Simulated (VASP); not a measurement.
## AlN: single point with PBEsol

AlN:

```
Al N
1.0
     3.14492    0.00000    0.00000
    -1.57246    2.72358    0.00000
     0.00000    0.00000    4.95127
Al N
2 2
Direct
  0.33333 0.66667 0.99848
  0.66667 0.33333 0.49848
  0.33333 0.66667 0.38352
  0.66667 0.33333 0.88352
```

This cell differs from its parent crystal: strained cell.

- Program: VASP 6.6.1
- Task: single point
- Functional: PBEsol
- Potentials or basis: VASP PAW PBE potentials, release 64 (Al, N)
- Cutoff: 600 eV
- k mesh: 9 × 9 × 4
- Occupations: gaussian, width 0.02 eV
- Spin: no spin polarisation
- Dipole correction: no
- Further INCAR settings: ALGO = Normal; EDIFF = 1e-06; NBANDS = 16

The pressure is -3.1 GPa and the band gap on the k mesh is 3.91 eV.

Stress tensor (GPa, compression positive):
```
-4.53  0.00  0.00
 0.00 -4.53  0.00
 0.00  0.00 -0.10
```

Levels at points of the mesh, in eV from the valence-band top:
| k point | band 4 | band 5 | band 6 | band 7 | band 8 | band 9 | band 10 | band 11 | band 12 | band 13 |
| --- | --- | --- | --- | --- | --- | --- | --- | --- | --- | --- |
| (0.00, 0.00, 0.00) | -1.05 | -1.05 | -0.36 | -0.36 | 0.00 | 3.91 | 6.19 | 10.40 | 10.67 | 10.67 |
| (0.00, 0.00, 0.50) | -3.35 | -0.72 | -0.72 | -0.72 | -0.72 | 6.11 | 6.11 | 10.06 | 10.06 | 10.99 |

Run time: 33 s on 1 thread of Intel Xeon 8259CL, with other jobs on the host, peak memory 0.18 GiB.

Caveat: the cell differs from its parent crystal (strained cell); the cell stands under tension; the PAW data sets were made with another functional, which shifts forces and pressure a little.
